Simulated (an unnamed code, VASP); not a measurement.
**TiAl2 in VASP and in the unnamed code**

```
Ti Al
1.0
     1.95643   -6.03859    0.00000
     1.95643    6.03859    0.00000
     0.00000    0.00000    3.99182
Ti Al
2 4
Direct
  0.65649 0.34351 0.00000
  0.34351 0.65649 0.00000
  0.00000 0.00000 0.00000
  0.82750 0.17250 0.50000
  0.17250 0.82750 0.50000
  0.50000 0.50000 0.50000
```

Alike in both runs: functional r2SCAN; k mesh 8 × 8 × 8; occupations fermi-dirac, width 0.1 eV; no spin polarisation.

The unnamed code relaxed the structure, and its values are those at the end. VASP's run is a single point on that final structure, the one shown.

```csv
,VASP,unnamed code
version,VASP 6.6.1,unnamed code
potentials or method,"VASP PAW PBE potentials, release 64 (Ti_sv, Al)",PAW plane waves
plane-wave cutoff (eV),520,500
valence electrons in the cell,36,36
```

```csv
,VASP,unnamed code,unnamed code less VASP
pressure (GPa),0.0,0.0,0.00
rms of the force components (eV/Å),0.003,0.002,-0.0016
```

VASP's potentials were made for PBE, not for r2SCAN. The unnamed code's warnings: stress scf threshold loose.

Run times:

|  | VASP | unnamed code |
| --- | --- | --- |
| wall time | not given | 35 s |
| run on | 1 core | 2 threads |
| processor | Intel Xeon Platinum 8488C (Sapphire Rapids) | Intel Xeon Platinum 8488C (Sapphire Rapids) |
| launch command | `mpirun -np 1 vasp_std > vasp.out` | `dft run input.yaml --threads 2 --pin off --max-ram 5632MiB --backend cpu --events-out ev --progress --plain --runs-dir out` |

Each time is that of a single run on a shared host, so it is rough. The unnamed code's time covers its whole relaxation, of 2 steps. The unnamed code was a development build.
